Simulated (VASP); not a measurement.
# MoS2 in VASP: single point with PBEsol

Aim: the single point of MoS2 with PBEsol.

All numbers are computed with VASP 6.6.1; they aren't measurements. Logs are shortened: lines on timing, memory, paths and dates and some standing lists are left out, and cuts for length are marked.

## Step 1: The cell of the first run

The cell holds a sheet with vacuum, 3 atoms: a = 3.141 Å, b = 3.141 Å, c = 30.040 Å, α = 90.00°, β = 90.00°, γ = 120.00°.

## Step 2: Single point, PBEsol

File INCAR:

```
SYSTEM = MoS2
PREC     = Accurate       ! precision mode
ENCUT    = 400            ! plane-wave cutoff, eV
EDIFF    = 1E-6           ! SCF threshold, eV
ISMEAR   = 0              ! smearing method
SIGMA    = 0.03           ! smearing width, eV
LREAL    = .False.        ! projectors in reciprocal space
LASPH    = .True.         ! aspherical terms in the spheres
NELM     = 120            ! most SCF steps
ALGO     = Normal         ! electronic algorithm
ISIF     = 2              ! what is computed and relaxed
LWAVE    = .False.        ! write WAVECAR
LCHARG   = .True.         ! write CHGCAR
LDIPOL   = .True.       
IDIPOL   = 3            
DIPOL    = 0.5 0.5 0.285
GGA      = PS             ! functional
LELF     = .True.         ! ELF
LVHAR    = .True.       
LVACPOTAV= .True.       
NBANDS   = 20             ! bands
GGA_COMPAT= .False.      
NELMDL   = -8
```

File KPOINTS:

```
Automatic mesh
0
Gamma
  12 12 1
  0 0 0
```

File POSCAR:

```
MoS2
1.0
    3.1406555378      0.0000000000      0.0000000000
   -1.5703277689      2.7198874803      0.0000000000
    0.0000000000      0.0000000000     30.0399999981
S Mo
2 1
Direct
    0.6666666667      0.3333333333      0.2330742947
    0.6666666667      0.3333333333      0.3368324963
    0.3333333333      0.6666666667      0.2849533955
```

Potentials or basis: VASP PAW PBE potentials, release 64 (S, Mo_sv).

On the command line:

```bash
$ cat potpaw_PBE.64/S/POTCAR potpaw_PBE.64/Mo_sv/POTCAR > POTCAR
$ mpirun -np 1 vasp_std > vasp.out
```

OUTCAR:

```text
SYSTEM = MoS2
   PREC = Accurate
   ENCUT = 400
   EDIFF = 1E-6
   ISMEAR = 0
   LREAL = .False.
   LASPH = .True.
   NELM = 120
   ISIF = 2
   GGA = PS
   NELMDL = -8

 ion  position               nearest neighbor table
   1  0.667  0.333  0.233-   3 2.39   3 2.39   3 2.39
   2  0.667  0.333  0.337-   3 2.39   3 2.39   3 2.39
   3  0.333  0.667  0.285-   1 2.39   2 2.39   1 2.39   2 2.39   1 2.39   2 2.39

  LATTYP: Found a hexagonal cell.
 ALAT       =     3.1406555378
 C/A-ratio  =     9.5648821198

  Lattice vectors:

 A1 = (   3.1406555378,   0.0000000000,   0.0000000000)
 A2 = (  -1.5703277689,   2.7198874803,   0.0000000000)
 A3 = (   0.0000000000,   0.0000000000,  30.0399999981)

Analysis of symmetry for initial positions (statically):
=====================================================================
 Subroutine PRICEL returns:
 Original cell was already a primitive cell.

 Routine SETGRP: Setting up the symmetry group for a
 hexagonal supercell.

 Subroutine GETGRP returns: Found 12 space group operations
 (whereof  6 operations were pure point group operations)
 out of a pool of 24 trial point group operations.

The static configuration has the point symmetry C_3v.
 The point group associated with its full space group is D_3h.

Analysis of symmetry for dynamics (positions and initial velocities):
=====================================================================
 Subroutine PRICEL returns:
 Original cell was already a primitive cell.

 Routine SETGRP: Setting up the symmetry group for a
 hexagonal supercell.

 Subroutine GETGRP returns: Found 12 space group operations
 (whereof  6 operations were pure point group operations)
 out of a pool of 24 trial point group operations.

The dynamic configuration has the point symmetry C_3v.
 The point group associated with its full space group is D_3h.

 Subroutine INISYM returns: Found 12 space group operations
 (whereof  6 operations are pure point group operations),
 and found     1 'primitive' translations

----------------------------------------------------------------------------------------

                                     Primitive cell

  volume of cell :     256.6086

  direct lattice vectors                    reciprocal lattice vectors
     3.140655538  0.000000000  0.000000000     0.318404864  0.183831134  0.000000000
[... 82 lines left out ...]
   EDIFF  = 0.1E-05   stopping-criterion for ELM
   LREAL  =      F    real-space projection
   EDIFFG = 0.1E-04   stopping-criterion for IOM
   NSW    =      0    number of steps for IOM
   IBRION =     -1    ionic relax: 0-MD 1-quasi-New 2-CG
   NFREE  =      0    steps in history (QN), initial steepest desc. (CG)
   ISIF   =      2    stress and relaxation
   ISYM   =      2    0-nonsym 1-usesym 2-fastsym
   POTIM  = 0.5000    time-step for ionic-motion
   TEBEG  =    0.0;   TEEND  =   0.0 temperature during run
   PSTRESS=    0.0 pullay stress
   NELECT =      26.0000    total number of electrons
   NUPDOWN=      -1.0000    fix difference up-down
   EMIN   =  10.00;   EMAX   =-10.00  energy-range for DOS
   EFERMI =   0.00;   METHOD = LEGACY
   ISMEAR =     0;   SIGMA  =   0.03  broadening in eV -4-tet -1-fermi 0-gaus
   EFERMI_NEDOS =   21; number of points for ismear=-14 and -15
   IALGO  =     38    algorithm
   IMIX   =      4    mixing-type and parameters
     AMIX     =   0.40;   BMIX     =  1.00
     AMIX_MAG =   1.60;   BMIX_MAG =  1.00
  volume/ion in A,a.u.               =      85.54       577.23
  Fermi-wavevector in a.u.,A,eV,Ry     =   0.763207  1.442252  7.925184  0.582485
  Thomas-Fermi vector in A             =   1.862838
   LORBIT       =      0    0 simple, 1 ext, 2 COOP (PROOUT), +10 PAW based schemes
   GGA     = PS    functional components
   LHFCALC =     F    Hartree Fock is set to
   AEXX    =    0.0000 exact exchange contribution
   IVDW    =     0    specifies the selected vdW correction
   LEPSILON=     F    determine dielectric tensor
   LRPA    =     F    only Hartree local field effects (RPA)
 non-spin polarized calculation
 Gauss-broadening in eV      SIGMA  =   0.03
  energy-cutoff  :      400.00
  volume of cell :      256.61
 maximum number of plane-waves:      4686
   NGX = 11   NGY = 11   NGZ = 97

 dipolmoment           0.000000      0.000000     -0.000006 electrons x Angstroem

 number of electron      26.0000005 magnetization

 dipolmoment           0.000000      0.000000      0.000004 electrons x Angstroem

 Free energy of the ion-electron system (eV)
  ---------------------------------------------------
  ext. energy  EPLUGINS =         0.00000000
  ---------------------------------------------------
  free energy    TOTEN  =       -23.42293045 eV

  energy without entropy =      -23.42293045  energy(sigma->0) =      -23.42293045

 E-fermi :  -2.9691     XC(G=0):  -2.6015

 val. band max:       -3.2935167100   @ k =   0.3333   0.3333   0.0000
 cond. band min:      -1.4823346977   @ k =   0.3333   0.3333   0.0000
 fundamental gap:      1.8111820123
 Fermi energy:        -2.9690692103

 k-point     1 :       0.0000    0.0000    0.0000
  band No.  band energies     occupation
      1     -63.9872      2.00000
      2     -38.2026      2.00000
      3     -37.9382      2.00000
      4     -37.9382      2.00000
      5     -17.5146      2.00000
      6     -16.1539      2.00000
[... 426 lines left out ...]
     19       4.3406      0.00000
     20       6.3811      0.00000

------------------------ aborting loop because EDIFF is reached ----------------------------------------

  FORCE on cell =-STRESS in cart. coord.  units (eV):
  Direction    XX          YY          ZZ          XY          YZ          ZX
  --------------------------------------------------------------------------------------
  -------------------------------------------------------------------------------------
  Total       -0.0899908     -0.0899908     -0.1074459     -0.0000000      0.0000000      0.0000000
  in kB       -0.5618723     -0.5618723     -0.6708561     -0.0000000      0.0000000      0.0000000
  external PRESSURE =      -0.5982003 kB  Pullay stress =       0.0000000 kB

 VOLUME and BASIS-vectors are now :
 -----------------------------------------------------------------------------
  energy-cutoff  :      400.00
  volume of cell :      256.61
      direct lattice vectors                 reciprocal lattice vectors
     3.140655538  0.000000000  0.000000000     0.318404864  0.183831134  0.000000000
    -1.570327769  2.719887480  0.000000000     0.000000000  0.367662268  0.000000000
     0.000000000  0.000000000 30.039999998     0.000000000  0.000000000  0.033288948

 POSITION                                       TOTAL-FORCE (eV/Angst)
 -----------------------------------------------------------------------------------
      1.57033      0.90663      7.00155        -0.000000     -0.000000     -0.002073
      1.57033      0.90663     10.11845        -0.000000     -0.000000      0.002073
     -0.00000      1.81326      8.56000         0.000000      0.000000      0.000000
 -----------------------------------------------------------------------------------
    total drift:                                0.000001     -0.000000      0.000062

  FREE ENERGIE OF THE ION-ELECTRON SYSTEM (eV)
  ---------------------------------------------------
  free  energy   TOTEN  =       -23.4229304500 eV

  energy  without entropy=      -23.4229304500  energy(sigma->0) =      -23.42293045

 vacuum level on the upper side and lower side of the slab         2.646         2.646
```

stdout:

```text
POSCAR found type information on POSCAR S Mo
 POSCAR found :  2 types and       3 ions
 scaLAPACK will be used
 -----------------------------------------------------------------------------
[... 23 lines left out ...]
|     Did not find any points to average over, which means that no vacuum     |
|     field-free region was found. Please increase the size of  your cell     |
|     in the dimension of the dipole correction to obtain accurate            |
|     workfunction values.                                                    |
|                                                                             |
 -----------------------------------------------------------------------------
```

It took 85 s on 1 thread of Intel Xeon (Emerald Rapids), shared host; peak memory 0.29 GiB.

Results:

```
Free energy            : -23.4229 eV
Band gap on the k mesh : 1.81 eV
```

Forces in eV/Å, atoms in the order of the input:
```
S    0.000  0.000 -0.002
S    0.000  0.000  0.002
Mo   0.000  0.000  0.000
```

Levels at points of the mesh, in eV from the valence-band top:
```csv
k point,band 11,band 12,band 13,band 14,band 15,band 16
"(0.00, 0.00, 0.00)",-1.46,-1.46,-0.08,2.90,2.90,3.17
"(0.50, 0.00, 0.00)",-1.93,-0.88,-0.66,2.41,2.92,3.97
```

Caveat: the PAW data sets were made with another functional, which shifts forces and pressure a little.
